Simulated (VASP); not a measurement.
Here is a VASP 6.6.1 calculation.

Contents of INCAR:

```
PREC = Accurate ; ENCUT = 520
EDIFF = 1E-6 ; ISMEAR = 0
SIGMA = 0.1 ; LREAL = False
LASPH = True ; NELM = 100
ALGO = Fast ; ISIF = 2
LWAVE = False ; LCHARG = False
GGA = PS ; NBANDS = 19
```

KPOINTS

```
Automatic mesh
0
Gamma
  14 14 14
```

The input POSCAR:

```
Cr
1.0
    2.7580029521      0.0000000000      0.0000000000
    0.0000000000      2.7580029521      0.0000000000
    0.0000000000      0.0000000000      2.8497481846
Cr
2
Direct
    0.0000000000      0.0000000000      0.0000000000
    0.5000000000      0.5000000000      0.5000000000
```

Potentials or basis: VASP PAW PBE potentials, release 64 (Cr_pv).

Command:

```bash
$ cat potpaw_PBE.64/Cr_pv/POTCAR > POTCAR
$ mpirun -np 1 vasp_std > vasp.out
```

Question: Predict the band gap on the k mesh.

Answer: Zero (band 12 reaches 13.19 eV, above the bottom of band 13 at 11.31 eV).

Question: What does it give for the pressure?

Answer: 8.0 GPa.

Stress tensor (GPa, compression positive):
```
12.22  0.00  0.00
 0.00 12.22  0.00
 0.00  0.00 -0.55
```

Caveat: the cell differs from its parent crystal (biaxial strain in the a-b plane: -2.0 %, then relaxed in part); the PAW data sets were made with another functional, which shifts forces and pressure a little; the run has no spin polarisation. Spin polarisation is off, so any magnetic state and its effect on volume and gap are missing.

Time and hardware: the PBEsol single point behind this (2 atoms in its input) needed 47 s on one MPI rank of Intel Xeon 6975P-C (Granite Rapids). The host was shared with other jobs.
